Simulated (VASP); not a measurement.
# Cd (P6_3/mmc) in VASP: relaxation of cell and atoms with PBE

Aim: the relaxation of cell and atoms of Cd with PBE.

Everything below comes from runs of VASP 6.6.1. Logs are shortened: lines on timing, memory, paths and dates and some standing lists are left out, and cuts for length are marked.

## (1) The cell of the first run

The structure is hexagonal, space group P6_3/mmc (No. 194). Conventional cell: a = 3.001 Å, b = 3.001 Å, c = 5.216 Å, α = 90.00°, β = 90.00°, γ = 120.00°. Cd (site symmetry -6m2) has 12 Cd at 3.00 to 3.13 Å within 4.0 Å.

## (2) Relaxation of cell and atoms, PBE, target pressure 6.1 GPa, at which the enthalpy is minimised

INCAR

```
SYSTEM = Cd
PREC = Accurate ; ENCUT = 600
EDIFF = 1E-6 ; ISMEAR = -1
SIGMA = 0.05 ; LREAL = .FALSE.
LASPH = .TRUE. ; NELM = 80
ALGO = Normal ; ISIF = 3
LWAVE = .FALSE. ; LCHARG = .FALSE.
GGA = PE ; IBRION = 2
NSW = 32 ; EDIFFG = -0.005
PSTRESS = 61.0
```

KPOINTS

```
Automatic mesh
0
G
  14 14 8
  0 0 0
```

POSCAR

```
Cd
1.0
    3.0011065595      0.0000000000      0.0000000000
   -1.5005532798      2.5990345200      0.0000000000
    0.0000000000      0.0000000000      5.2159411116
Cd
2
Direct
    0.3333333333      0.6666666667      0.2500000000
    0.6666666667      0.3333333333      0.7500000000
```

Potentials or basis: VASP PAW PBE potentials, release 64 (Cd).

Command:

```
cat potpaw_PBE.64/Cd/POTCAR > POTCAR
mpirun -np 1 vasp_std > vasp.out
```

OUTCAR:

```text
SYSTEM = Cd
   PREC = Accurate
   ENCUT = 600
   EDIFF = 1E-6
   ISMEAR = -1
   LREAL = .FALSE.
   LASPH = .TRUE.
   NELM = 80
   ISIF = 3
   GGA = PE
   IBRION = 2
   NSW = 32
   EDIFFG = -0.005
   PSTRESS = 61.0

 ion  position               nearest neighbor table
   1  0.333  0.667  0.250-   2 3.13   2 3.13   2 3.13   2 3.13   2 3.13   2 3.13
   2  0.667  0.333  0.750-   1 3.13   1 3.13   1 3.13   1 3.13   1 3.13   1 3.13

  LATTYP: Found a hexagonal cell.
 ALAT       =     3.0011065595
 C/A-ratio  =     1.7380059682

  Lattice vectors:

 A1 = (   3.0011065595,   0.0000000000,   0.0000000000)
 A2 = (  -1.5005532798,   2.5990345200,   0.0000000000)
 A3 = (   0.0000000000,   0.0000000000,   5.2159411116)

Analysis of symmetry for initial positions (statically):
=====================================================================
 Subroutine PRICEL returns:
 Original cell was already a primitive cell.

 Routine SETGRP: Setting up the symmetry group for a
 hexagonal supercell.

 Subroutine GETGRP returns: Found 24 space group operations
 (whereof 12 operations were pure point group operations)
 out of a pool of 24 trial point group operations.

The static configuration has the point symmetry D_3d.
 The point group associated with its full space group is D_6h.

Analysis of symmetry for dynamics (positions and initial velocities):
=====================================================================
 Subroutine PRICEL returns:
 Original cell was already a primitive cell.

 Routine SETGRP: Setting up the symmetry group for a
 hexagonal supercell.

 Subroutine GETGRP returns: Found 24 space group operations
 (whereof 12 operations were pure point group operations)
 out of a pool of 24 trial point group operations.

The dynamic configuration has the point symmetry D_3d.
 The point group associated with its full space group is D_6h.

 Subroutine INISYM returns: Found 24 space group operations
 (whereof 12 operations are pure point group operations),
 and found     1 'primitive' translations

----------------------------------------------------------------------------------------

                                     Primitive cell

  volume of cell :      40.6842

  direct lattice vectors                    reciprocal lattice vectors
     3.001106560  0.000000000  0.000000000     0.333210428  0.192379130  0.000000000
    -1.500553280  2.599034520  0.000000000     0.000000000  0.384758260  0.000000000
     0.000000000  0.000000000  5.215941112     0.000000000  0.000000000  0.191719956

  length of vectors
     3.001106560  3.001106560  5.215941112     0.384758260  0.384758260  0.191719956

  position of ions in fractional coordinates (direct lattice)
     0.333333333  0.666666667  0.250000000
     0.666666667  0.333333333  0.750000000

  ion indices of the primitive-cell ions
   primitive index   ion index
                 1           1
                 2           2

----------------------------------------------------------------------------------------

 KPOINTS: Automatic mesh

Automatic generation of k-mesh.
 Grid dimensions read from file:
 generate k-points for:   14   14    8

 Generating k-lattice:

  Cartesian coordinates                     Fractional coordinates (reciprocal lattice)
     0.023800745  0.013741366  0.000000000     0.071428571  0.000000000  0.000000000
     0.000000000  0.027482733  0.000000000     0.000000000  0.071428571  0.000000000
     0.000000000  0.000000000  0.023964994     0.000000000  0.000000000  0.125000000

  Length of vectors
     0.027482733  0.027482733  0.023964994

  Shift w.r.t. Gamma in fractional coordinates (k-lattice)
     0.000000000  0.000000000  0.000000000

 Subroutine IBZKPT returns following result:
 ===========================================

 Found    120 irreducible k-points:

 Following reciprocal coordinates:
            Coordinates               Weight
  0.000000  0.000000  0.000000      1.000000
  0.071429 -0.000000  0.000000      6.000000
  0.142857  0.000000  0.000000      6.000000
  0.214286 -0.000000  0.000000      6.000000
  0.285714  0.000000  0.000000      6.000000
  0.357143  0.000000  0.000000      6.000000
[... 16 lines left out ...]
  0.285714  0.285714  0.000000      6.000000
  0.357143  0.285714  0.000000      6.000000
 [... further k-points ...]
   k-points           NKPTS =    120   k-points in BZ     NKDIM =    120   number of bands    NBANDS=     16
   number of dos      NEDOS =    301   number of ions     NIONS =      2
   total plane-waves  NPLWV =  24192
   dimension x,y,z NGX =    24 NGY =   24 NGZ =   42
   dimension x,y,z NGXF=    48 NGYF=   48 NGZF=   84
   ions per type =               2
   NGX,Y,Z   is equivalent  to a cutoff of  13.29, 13.29, 13.39 a.u.
   NGXF,Y,Z  is equivalent  to a cutoff of  26.59, 26.59, 26.77 a.u.
 SYSTEM =  Cd
   PREC   = accura    normal or accurate (medium, high low for compatibility)
   ISTART =      0    job   : 0-new  1-cont  2-samecut
   ICHARG =      2    charge: 1-file 2-atom 10-const
   ISPIN  =      1    spin polarized calculation?
   LNONCOLLINEAR =      F non collinear calculations
   LSORBIT =      F    spin-orbit coupling
   LASPH  =      T    aspherical Exc in radial PAW
   ENCUT  =  600.0 eV  44.10 Ry    6.64 a.u.   5.99  5.99 10.42*2*pi/ulx,y,z
   NELM   =     80;   NELMIN=  2; NELMDL= -5     # of ELM steps
   EDIFF  = 0.1E-05   stopping-criterion for ELM
   LREAL  =      F    real-space projection
   EDIFFG = -.5E-02   stopping-criterion for IOM
   NSW    =     32    number of steps for IOM
   IBRION =      2    ionic relax: 0-MD 1-quasi-New 2-CG
   NFREE  =      1    steps in history (QN), initial steepest desc. (CG)
   ISIF   =      3    stress and relaxation
   ISYM   =      2    0-nonsym 1-usesym 2-fastsym
   POTIM  = 0.5000    time-step for ionic-motion
   TEBEG  =    0.0;   TEEND  =   0.0 temperature during run
   PSTRESS=   61.0 pullay stress
   NELECT =      24.0000    total number of electrons
   NUPDOWN=      -1.0000    fix difference up-down
   EMIN   =  10.00;   EMAX   =-10.00  energy-range for DOS
   EFERMI =   0.00;   METHOD = LEGACY
   ISMEAR =    -1;   SIGMA  =   0.05  broadening in eV -4-tet -1-fermi 0-gaus
   EFERMI_NEDOS =   21; number of points for ismear=-14 and -15
   IALGO  =     38    algorithm
   IMIX   =      4    mixing-type and parameters
     AMIX     =   0.40;   BMIX     =  1.00
     AMIX_MAG =   1.60;   BMIX_MAG =  1.00
  volume/ion in A,a.u.               =      20.34       137.28
  Fermi-wavevector in a.u.,A,eV,Ry     =   1.372998  2.594590 25.648658  1.885123
  Thomas-Fermi vector in A             =   2.498554
   LORBIT       =      0    0 simple, 1 ext, 2 COOP (PROOUT), +10 PAW based schemes
   GGA     = PE    functional components
   LHFCALC =     F    Hartree Fock is set to
   AEXX    =    0.0000 exact exchange contribution
   IVDW    =     0    specifies the selected vdW correction
   LEPSILON=     F    determine dielectric tensor
   LRPA    =     F    only Hartree local field effects (RPA)
 conjugate gradient relaxation of ions
 non-spin polarized calculation
  energy-cutoff  :      600.00
  volume of cell :       40.68
 maximum number of plane-waves:      1384
 NGX is ok and might be reduce to    24

--------------------------------------- Ionic step        1  -------------------------------------------

 number of electron      24.0000003 magnetization

 Free energy of the ion-electron system (eV)
  ---------------------------------------------------
  ext. energy  EPLUGINS =         0.00000000
  ---------------------------------------------------
  free energy    TOTEN  =        -1.40408264 eV

  energy without entropy =       -1.40087300  energy(sigma->0) =       -1.40247782

------------------------ aborting loop because EDIFF is reached ----------------------------------------

  FORCE on cell =-STRESS in cart. coord.  units (eV):
  Direction    XX          YY          ZZ          XY          YZ          ZX
  --------------------------------------------------------------------------------------
  -------------------------------------------------------------------------------------
  Total        1.6370345      1.6370345      1.5982390     -0.0000000      0.0000000      0.0000000
  in kB       64.4677124     64.4677124     62.9399148     -0.0000000      0.0000000      0.0000000
  external PRESSURE =       2.9584465 kB  Pullay stress =      61.0000000 kB
[... 289 lines left out ...]
  enthalpy is  TOTEN    =         0.1447247013 eV   P V=        1.5545082509

--------------------------------------- Ionic step        9  -------------------------------------------

 number of electron      24.0000003 magnetization

 Free energy of the ion-electron system (eV)
  ---------------------------------------------------
  ext. energy  EPLUGINS =         0.00000000
  ---------------------------------------------------
  free energy    TOTEN  =        -1.40984797 eV

  energy without entropy =       -1.40677708  energy(sigma->0) =       -1.40831252

 E-fermi :   3.4612     XC(G=0): -11.3468

 val. band max:        3.4113295972   @ k =   0.3571   0.2857   0.3750
 cond. band min:       3.5031898862   @ k =   0.4286   0.0714   0.3750
 fundamental gap:      0.0918602890
 Fermi energy:         3.4611526964

 k-point     1 :       0.0000    0.0000    0.0000
  band No.  band energies     occupation
      1      -6.6415      2.00000
      2      -6.1814      2.00000
      3      -5.9652      2.00000
      4      -5.9652      2.00000
      5      -5.9309      2.00000
      6      -5.8790      2.00000
[... 8 lines left out ...]
     15      17.3131      0.00000
     16      17.4421      0.00000
[... 420 lines left out ...]
  band No.  band energies     occupation
      1      -6.4354      2.00000
      2      -6.1568      2.00000
      3      -6.0443      2.00000
      4      -5.9397      2.00000
      5      -5.8838      2.00000
      6      -5.8084      2.00000
[... 8 lines left out ...]
     15       8.3413      0.00000
     16       8.4774      0.00000

 [... further k-points ...]

------------------------ aborting loop because EDIFF is reached ----------------------------------------

  FORCE on cell =-STRESS in cart. coord.  units (eV):
  Direction    XX          YY          ZZ          XY          YZ          ZX
  --------------------------------------------------------------------------------------
  -------------------------------------------------------------------------------------
  Total        1.5541260      1.5541260      1.5541238     -0.0000000     -0.0000000      0.0000000
  in kB       60.9824917     60.9824917     60.9824055     -0.0000000     -0.0000000      0.0000000
  external PRESSURE =      -0.0175370 kB  Pullay stress =      61.0000000 kB
[... 17 lines left out ...]
  FREE ENERGIE OF THE ION-ELECTRON SYSTEM (eV)
  ---------------------------------------------------
  free  energy   TOTEN  =        -1.4098479650 eV

  energy  without entropy=       -1.4067770768  energy(sigma->0) =       -1.40831252

  enthalpy is  TOTEN    =         0.1447242401 eV   P V=        1.5545722051

 reached required accuracy - stopping structural energy minimisation
```

Wall time 84 s (1 thread of Intel Xeon 6975P-C (Granite Rapids), shared host); peak memory 0.22 GiB.

Results:

```
Free energy                                                : -1.4098 eV
Relaxed volume                                             : 20.42 Å³/atom
Relaxed cell                                               : a = 3.008 Å, b = 3.008 Å, c = 5.212 Å, α = 90.00°, β = 90.00°, γ = 120.00°
Space group after relaxing (to 0.1 Å)                      : P6_3/mmc (No. 194)
Energy change on relaxing (the run minimises the enthalpy) : -2.9 meV/atom
Ionic steps                                                : 9
Pressure after relaxing                                    : 6.1 GPa
Band gap on the k mesh                                     : zero (bands 12 and 13 overlap by 3.32 eV)
```

The path:
| step | energy change (eV) | largest force (eV/Å) | pressure (GPa) | volume (Å³) |
| --- | --- | --- | --- | --- |
| 1 | 0.0000 | 0.0000 | 6.40 | 40.68 |
| 2 | -0.0086 | 0.0000 | 6.05 | 40.91 |
| 3 | -0.0062 | 0.0000 | 6.06 | 40.84 |
| 4 | -0.0057 | 0.0000 | 6.10 | 40.83 |
| 5 | -0.0058 | 0.0000 | 6.10 | 40.83 |
| 6 | -0.0060 | 0.0000 | 6.09 | 40.84 |
| 7 | -0.0059 | 0.0000 | 6.09 | 40.84 |
| 8 | -0.0057 | 0.0000 | 6.13 | 40.83 |
| 9 | -0.0058 | 0.0000 | 6.10 | 40.83 |

Final structure:
```
Cd
1.0
     3.00763    0.00000    0.00000
    -1.50381    2.60468    0.00000
     0.00000    0.00000    5.21210
Cd
2
Direct
  0.33333 0.66667 0.25000
  0.66667 0.33333 0.75000
```

Caveat: the cell is relaxed towards a set pressure, so the run minimises the enthalpy, not the energy.

The gap in the log of VASP goes by the Fermi energy; the results here count the filled bands.